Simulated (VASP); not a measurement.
SiC:

```
Si C
1.0
     3.07624    0.00000    0.00000
    -1.53812    2.66411    0.00000
     0.00000    0.00000    5.04720
Si C
2 2
Direct
  0.33333 0.66667 0.00458
  0.66667 0.33333 0.50458
  0.33333 0.66667 0.38042
  0.66667 0.33333 0.88042
```

Base run:

```yaml
Program: VASP 6.6.1
Functional: revPBE
Dispersion: D3(BJ)
Potentials_or_basis: VASP PAW PBE potentials, release 64 (Si, C)
Cutoff: 600 eV
k_mesh: 8 × 8 × 6
Occupations: gaussian, width 0.05 eV
Spin: no spin polarisation
```

Its results: band gap on the k mesh 2.56 eV (least direct gap 3.99 eV); pressure -4.1 GPa.

The run is repeated on the same cell with these changes: functional from revPBE to PBE. What comes out?

Band gap on the k mesh 2.53 eV (least direct gap 3.97 eV); pressure -1.5 GPa.

Caveats: the cell stands under tension (at least some runs); the PAW data sets were made with another functional, which shifts forces and pressure a little (at least some runs).

A k mesh can miss the band edges.

Wall time of the runs with 4 atoms in the input: revPBE+D3(BJ) single point, 14 s; PBE+D3(BJ) single point, 14 s. They ran on one MPI rank of AMD EPYC 9R45 (Zen 5). Launch command: `mpirun -np 1 vasp_std > vasp.out`. Each time covers all that its run computed. The hosts were shared, so the times are rough.
